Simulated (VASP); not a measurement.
Au, 1 atom in the cell. Symmetry: Fm-3m, No. 225, cubic system. The conventional cell has a = 4.100 Å, b = 4.100 Å, c = 4.100 Å, α = 90.00°, β = 90.00°, γ = 90.00°. Au (site symmetry m-3m) has 12 Au at 2.90 Å within 3.8 Å. 

- Program: VASP 6.6.1
- Task: electric field gradients
- Functional: r2SCAN
- Potentials or basis: VASP PAW PBE potentials, release 64 (Au)
- Cutoff: 520 eV
- k mesh: 14 × 14 × 14
- Occupations: fermi-dirac, width 0.03 eV
- Spin: no spin polarisation
- Dipole correction: no
- Further INCAR settings: ALGO = Normal; EDIFF = 1e-08; NBANDS = 12

Potentials or basis: VASP PAW PBE potentials, release 64 (Au).

Launch:

```console
$ cat potpaw_PBE.64/Au/POTCAR > POTCAR
$ cp INCAR.step1 INCAR
$ mpirun -np 1 vasp_std > vasp.out
$ cp INCAR.step2 INCAR
$ mpirun -np 1 vasp_std > vasp.out
```

Hardware: 1 thread of Intel Xeon 8259CL, with other jobs on the host.

How long does it take, and how much memory?

Wall time 84 s on 1 thread of Intel Xeon 8259CL, with other jobs on the host, peak memory 0.16 GiB. Counts: k points 104.
